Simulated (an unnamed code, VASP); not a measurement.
# Be2P in VASP and in the unnamed code

The input INCAR:

```
SYSTEM = Be2P
ALGO = Normal
EDIFF = 1E-6
EDIFFG = -0.01
ENCUT = 600
GGA = PE
IBRION = 2
ISIF = 3
ISMEAR = 0
LASPH = .TRUE.
LCHARG = .FALSE.
LREAL = .FALSE.
LWAVE = .FALSE.
NELM = 60
NSW = 100
PREC = Accurate
SIGMA = 0.1
```

Contents of KPOINTS:

```
k-points
0
G
  12 12 12
  0 0 0
```

File POSCAR:

```
Be2P
1.0
    1.7168213964      0.9912072954      7.4194321313
   -1.7168213964      0.9912072954      7.4194321313
    0.0000000000     -1.9824145907      7.4194321313
Be P
4 2
Direct
    0.1392861483      0.1392861483      0.1392861483
    0.9531916603      0.9531916603      0.9531916603
    0.8609105553      0.8609105553      0.8609105553
    0.0478241463      0.0478241463      0.0478241463
    0.7614550547      0.7614550547      0.7614550547
    0.5735147293      0.5735147293      0.5735147293
```

Input for the unnamed code:

```yaml
crystal:
  lattice:
    - [1.7168213964, 0.9912072954, 7.4194321313]
    - [-1.7168213964, 0.9912072954, 7.4194321313]
    - [0.0, -1.9824145907, 7.4194321313]
  atoms:
    - { symbol: Be, position: [0.1392861483, 0.1392861483, 0.1392861483] }
    - { symbol: Be, position: [0.9531916603, 0.9531916603, 0.9531916603] }
    - { symbol: Be, position: [0.8609105553, 0.8609105553, 0.8609105553] }
    - { symbol: Be, position: [0.0478241463, 0.0478241463, 0.0478241463] }
    - { symbol: P, position: [0.7614550547, 0.7614550547, 0.7614550547] }
    - { symbol: P, position: [0.5735147293, 0.5735147293, 0.5735147293] }
basis:
  ecutwfc: 420
kpoints:
  mp_grid: { grid: [12, 12, 12] }
hamiltonian:
  xc: pbe
scf:
  occupations: { method: gaussian, width: 0.1 }
output:
  forces: true
  stress: true
  eigenvalues: true
  write_density: true
  write_potential: true
  elf: true
  volumetric_format: npy
relax:
  adjacent_minimum: "off"
  f_tol: 0.01
  max_steps: 80
  cell: { stress_tol: 0.05 }
```

Change from the starting cell: the structure that the rattled cell fell into.

Alike in both runs: task relaxation of cell and atoms; functional PBE; k mesh 12 × 12 × 12; occupations gaussian, width 0.1 eV; no spin polarisation.

```csv
,VASP,unnamed code
version,VASP 6.6.1,unnamed code
potentials or method,"VASP PAW PBE potentials, release 64 (Be, P)","scalar-relativistic, plane waves, PAW"
plane-wave cutoff (eV),600,420
valence electrons in the cell,18,18
```

```tsv
	VASP	unnamed code	unnamed code less VASP
gap on the k mesh at the Fermi level, each at its own relaxed structure (eV)	none	none	-
relaxed volume (Å³/atom)	12.61	12.61	0.000
relaxed length of the cell vector where the two differ most in proportion (Å)	7.672	7.674	+0.0018
```

A gap of «none» marks a metal or a gap that the smearing closes.

Run times:

|  | VASP | unnamed code |
| --- | --- | --- |
| wall time | not given | 100 s |
| run on | 1 core | 1 thread |
| processor | Intel Xeon 6975P-C (Granite Rapids) | Arm Neoverse V2 |
| launch command | `mpirun -np 1 vasp_std > vasp.out` | `dft run input.yaml --threads 1 --pin off --max-ram 2048MiB --backend cpu --events-out ev --progress --plain --runs-dir out` |

Each run was timed once on a host shared with other jobs, which can slow it. The unnamed code's time covers its whole relaxation, of 4 steps. The unnamed code was a development build.
